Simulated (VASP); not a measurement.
Input of a VASP 6.6.1 run:

POSCAR

```
Si
1.0
    0.0000000000      2.7585572117      2.7585572117
    2.7585572117      0.0000000000      2.7585572117
    2.7585572117      2.7585572117      0.0000000000
Si
2
Direct
    0.5000000000      0.5000000000      0.5000000000
    0.7500000000      0.7500000000      0.7500000000
```

The input INCAR.step1:

```
SYSTEM = Si
PREC = Accurate
ENCUT = 550
ISMEAR = -1
SIGMA = 0.05
LREAL = .FALSE.
LASPH = .TRUE.
NELM = 120
NBANDS = 11
GGA = PE
ALGO = Normal
EDIFF = 1E-5
LWAVE = .TRUE.
LCHARG = .FALSE.
GGA_COMPAT = .FALSE.
```

The input INCAR.step2:

```
SYSTEM = Si
PREC = Accurate
ENCUT = 550
EDIFF = 1E-6
ISMEAR = -1
SIGMA = 0.05
LREAL = .FALSE.
LASPH = .TRUE.
NELM = 120
ALGO = Normal
ISIF = 2
LWAVE = .FALSE.
LCHARG = .FALSE.
METAGGA = R2SCAN
LMIXTAU = .TRUE.
NBANDS = 11
ISTART = 1
GGA_COMPAT = .FALSE.
```

KPOINTS

```
regular mesh
0
G
  9 9 9
  0 0 0
```

Potentials or basis: VASP PAW PBE potentials, release 64 (Si).

Launch:

```sh
$ cat potpaw_PBE.64/Si/POTCAR > POTCAR
$ cp INCAR.step1 INCAR
$ mpirun -np 1 vasp_std > vasp.out
$ cp INCAR.step2 INCAR
$ mpirun -np 1 vasp_std > vasp.out
```

(1) What does it give for the pressure?

(2) Estimate the band gap on the k mesh.

Results:

(1) -3.8 GPa.

(2) 0.87 eV (least direct gap 2.74 eV).

Caveat: the cell stands under tension; the PAW data sets were made with another functional, which shifts forces and pressure a little; an odd mesh through Γ misses points on the zone boundary, where band edges can lie.

Run time: the r2SCAN single point behind this (2 atoms in its input) needed 88 s (wall time) on one MPI rank of Intel Xeon (Emerald Rapids). The host was shared with other jobs.
